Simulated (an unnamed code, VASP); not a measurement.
# Two plane-wave programs on H2Os

```
H Os
1.0
     1.83594   -2.43344    0.00000
     1.83594    2.43344    0.00000
     0.00000    0.00000    2.55670
H Os
2 1
Direct
  0.86258 0.13742 0.50000
  0.13742 0.86258 0.50000
  0.50000 0.50000 0.50000
```

Alike in both runs: functional PBE; k mesh 16 × 16 × 18; occupations gaussian, width 0.1 eV; no spin polarisation.

The unnamed code relaxed the structure, and its values are those at the end. VASP's run is a single point on that final structure, the one shown.

|  | VASP | unnamed code |
| --- | --- | --- |
| version | VASP 6.6.1 | unnamed code |
| potentials or method | VASP PAW PBE potentials, release 64 (H, Os) | scalar-relativistic, plane waves, PAW |
| plane-wave cutoff (eV) | 520 | 420 |
| valence electrons in the cell | 10 | 18 |

VASP gave:

| Item | Value |
| --- | --- |
| gap on the k mesh at the Fermi level (eV) | none |
| pressure (GPa) | 0.5 |
| rms of the force components (eV/Å) | 0.013 |

Question: Which values does the unnamed code return?

Answer: gap on the k mesh at the Fermi level (eV): none; pressure (GPa): 0.0; rms of the force components (eV/Å): 0.000.

A gap of «none» marks a metal or a gap that the smearing closes. VASP's potentials hold 10 valence electrons a cell and the unnamed code's 18, so a difference there can come from the potentials and not from the codes.

Neither program's run includes spin-orbit coupling.

How long it took:

- unnamed code: 165 s of wall time on 1 thread of an Arm Neoverse N1, started by `dft run input.yaml --threads 1 --pin off --max-ram 2560MiB --backend cpu --events-out ev --progress --plain --runs-dir out`.

Each run was timed once on a host shared with other jobs, which can slow it. The unnamed code's time covers its whole relaxation, of 7 steps. The unnamed code was a development build. These times show the scale of the cost.
